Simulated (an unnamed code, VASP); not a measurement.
# Two plane-wave programs on KRh

```xyz
2
Lattice="2.5168 -1.4642 0.0000 2.5168 1.4642 0.0000 -1.5472 0.0000 5.4768" Properties=species:S:1:pos:R:3 pbc="T T T"
K     2.5168    0.0000    0.0000
Rh   -0.7736    0.0000    2.7384
```

Alike in both runs: task single point; functional PBE; k mesh 6 × 6 × 4; occupations gaussian, width 0.1 eV; collinear spin.

```csv
,VASP,unnamed code
version,VASP 6.6.1,unnamed code
potentials or method,"VASP PAW PBE potentials, release 64 (K_sv, Rh_pv)","scalar-relativistic, plane waves, PAW"
plane-wave cutoff (eV),500,420
valence electrons in the cell,24,26
```

VASP gave:

- gap on the k mesh at the Fermi level (eV): none
- pressure (GPa): 0.4
- traceless stress, the component that is largest in VASP (GPa): -0.09
- net moment per atom (μB): 0.10
- size of the moment on the site where the two differ most (μB): 0.23

Task: Estimate the unnamed code's values.

Result: gap on the k mesh at the Fermi level (eV): none; pressure (GPa): 0.1; traceless stress, the component that is largest in VASP (GPa): -0.09; net moment per atom (μB): 0.10; size of the moment on the site where the two differ most (μB): 0.22.

Site moments also hang on the region over which each program counts them. A gap of «none» marks a metal or a gap that the smearing closes. The functional is the same, so the differences come from potentials, cutoffs and numerics. VASP's potentials hold 24 valence electrons a cell and the unnamed code's 26, so a difference there can come from the potentials and not from the codes.

The k mesh is coarse, so the values compare programs but aren't converged.

Run times:

|  | VASP | unnamed code |
| --- | --- | --- |
| wall time | not given | 9.4 s |
| run on | 1 core | 1 thread |
| processor | Intel Xeon 8259CL | AMD EPYC 7B13 (Zen 3) |
| launch command | `mpirun -np 1 vasp_std > vasp.out` | `dft run input.yaml --threads 1 --pin off --max-ram 2560MiB --backend cpu --events-out ev --progress --plain --runs-dir out` |

Each time is that of a single run on a shared host, so it is rough. A run may also have computed things that aren't shown. The unnamed code was a development build. These times show the scale of the cost.
